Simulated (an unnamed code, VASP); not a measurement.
## MgO2 in VASP and in the unnamed code

The input POSCAR:

```
MgO2
1.0
    1.5784800837      0.9113359012      3.4619470643
   -1.5784800837      0.9113359012      3.4619470643
    0.0000000000     -1.8226718024      3.4619470643
Mg O
1 2
Direct
    0.0000000000      0.0000000000      0.0000000000
    0.4291204725      0.4291204725      0.4291204725
    0.5708795275      0.5708795275      0.5708795275
```

INCAR.step1

```
ALGO = Normal
EDIFF = 1E-5
ENCUT = 660
GGA = PE
GGA_COMPAT = F
ISMEAR = 0
LASPH = T
LCHARG = F
LREAL = F
LWAVE = T
NBANDS = 14
NELM = 120
PREC = Accurate
SIGMA = 0.05
```

The input INCAR.step2:

```
ALGO = Normal
EDIFF = 1E-6
ENCUT = 660
GGA_COMPAT = F
ISIF = 2
ISMEAR = 0
ISTART = 1
LASPH = T
LCHARG = T
LELF = T
LMIXTAU = T
LREAL = F
LVHAR = T
LWAVE = F
METAGGA = R2SCAN
NBANDS = 14
NELM = 120
PREC = Accurate
SIGMA = 0.05
```

Contents of KPOINTS:

```
k-points
0
Gamma
  12 12 12
```

Input for the unnamed code:

```yaml
crystal:
  lattice:
    - [1.5784800837, 0.9113359012, 3.4619470643]
    - [-1.5784800837, 0.9113359012, 3.4619470643]
    - [0.0, -1.8226718024, 3.4619470643]
  atoms:
    - { symbol: Mg, position: [0.0, 0.0, 0.0] }
    - { symbol: O, position: [0.4291204725, 0.4291204725, 0.4291204725] }
    - { symbol: O, position: [0.5708795275, 0.5708795275, 0.5708795275] }
basis:
  ecutwfc: 500
kpoints:
  mp_grid: { grid: [12, 12, 12] }
hamiltonian:
  xc: r2scan
scf:
  occupations: { method: gaussian, width: 0.05 }
output:
  forces: true
  stress: true
  eigenvalues: true
```

Alike in both runs: task single point; functional r2SCAN; k mesh 12 × 12 × 12; occupations gaussian, width 0.05 eV; no spin polarisation.

|  | VASP | unnamed code |
| --- | --- | --- |
| version | VASP 6.6.1 | unnamed code |
| potentials or method | VASP PAW PBE potentials, release 64 (Mg, O) | scalar-relativistic, plane waves, PAW |
| plane-wave cutoff (eV) | 660 | 500 |
| valence electrons in the cell | 14 | 22 |

|  | VASP | unnamed code | unnamed code less VASP |
| --- | --- | --- | --- |
| gap on the k mesh at the Fermi level (eV) | 3.13 | 3.16 | +0.032 |
| least direct gap on the mesh (eV) | 3.13 | 3.16 | +0.032 |
| pressure (GPa) | -0.6 | 0.0 | +0.58 |
| traceless stress, the component that is largest in VASP (GPa) | 1.61 | 0.01 | -1.602 |
| rms of the force components (eV/Å) | 0.126 | 0.001 | -0.1258 |

VASP's potentials were made for PBE, not for r2SCAN. Atom by atom the forces differ by 0.126 eV/Å (rms over components). VASP's potentials hold 14 valence electrons a cell and the unnamed code's 22, so a difference there can come from the potentials and not from the codes.

How long it took:

- unnamed code: 20 s of wall time on 1 thread of an Intel Xeon at 2.5 GHz (Skylake/Cascade Lake), started by `dft run input.yaml --threads 1 --pin off --max-ram 2560MiB --backend cpu --events-out ev --progress --plain --runs-dir out`.

Each time is that of a single run on a shared host, so it is rough. A time includes anything else that the run computed. The unnamed code was a development build. These times show the scale of the cost.
